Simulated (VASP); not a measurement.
The system is Li3GaAs2.

```xyz
6
Lattice="5.3280 0.0000 0.0000 -2.6640 4.6142 0.0000 0.0000 0.0000 4.5381" Properties=species:S:1:pos:R:3 pbc="T T T"
Li   -1.3320    2.3071    0.0000
Li    2.6640    0.0000    0.0000
Li    1.3320    2.3071    0.0000
Ga    0.0000    0.0000    2.2690
As    0.0000    3.0761    3.1026
As    2.6640    1.5381    1.4355
```

The cell was built from a structure type or drawn by symmetry, and may not be a known phase.

| Quantity | Value |
| --- | --- |
| Program | VASP 6.6.1 |
| Task | relaxation of cell and atoms |
| Functional | PBE |
| Potentials or basis | VASP PAW PBE potentials, release 64 (Li_sv, Ga_d, As) |
| Cutoff | 600 eV |
| k mesh | 6 × 6 × 4 |
| Occupations | gaussian, width 0.1 eV |
| Spin | no spin polarisation |

At the start: pressure 9.4 GPa; volume 18.59 Å³/atom.

Q: How do energy, volume and symmetry change on relaxing?

A: Over 11 steps the energy falls by 644.0 meV/atom and the volume is 17.30 Å³/atom (-6.9 %); space group P-3m1 (No. 164, to 0.1 Å) before, P6/mmm (No. 191, to 0.1 Å).

The path:
| step | energy change (eV) | largest force (eV/Å) | pressure (GPa) | volume (Å³) |
| --- | --- | --- | --- | --- |
| 1 | 0.0000 | 5.1576 | 9.38 | 111.57 |
| 2 | -2.1755 | 2.0889 | -1.35 | 130.07 |
| 3 | -2.3569 | 1.2055 | -3.73 | 137.65 |
| 4 | -2.8048 | 1.1798 | -3.63 | 128.70 |
| 5 | -3.7493 | 0.7107 | 0.06 | 104.00 |
| 6 | -3.7291 | 0.2648 | 4.52 | 94.63 |
| 7 | -3.7854 | 0.5751 | 1.84 | 99.63 |
| 8 | -3.7851 | 0.5398 | 2.18 | 98.90 |
| 9 | -3.8587 | 0.0133 | 0.85 | 101.56 |
| 10 | -3.8593 | 0.0667 | 0.74 | 101.84 |
| 11 | -3.8642 | 0.0125 | -0.05 | 103.82 |

Final structure:
```xyz
6
Lattice="5.3181 0.0000 0.0000 -2.6591 4.6056 0.0000 0.0000 0.0000 4.2385" Properties=species:S:1:pos:R:3 pbc="T T T"
Li   -1.3295    2.3028    0.0000
Li    2.6591    0.0000    0.0000
Li    1.3295    2.3028    0.0000
Ga    0.0000    0.0000    2.1193
As    0.0000    3.0704    2.1216
As    2.6591    1.5352    2.1169
```

Caveat: the cutoff is under 1.25 times the usual one of these potentials, so pressure, stress and relaxed cells hold a basis-set (Pulay) error.

Run time: the PBE cell relaxation behind this (6 atoms in its input) took 6.4 min on one MPI rank of Intel Xeon 6975P-C (Granite Rapids). Launch command: `mpirun -np 1 vasp_std > vasp.out`. The host was shared with other jobs.
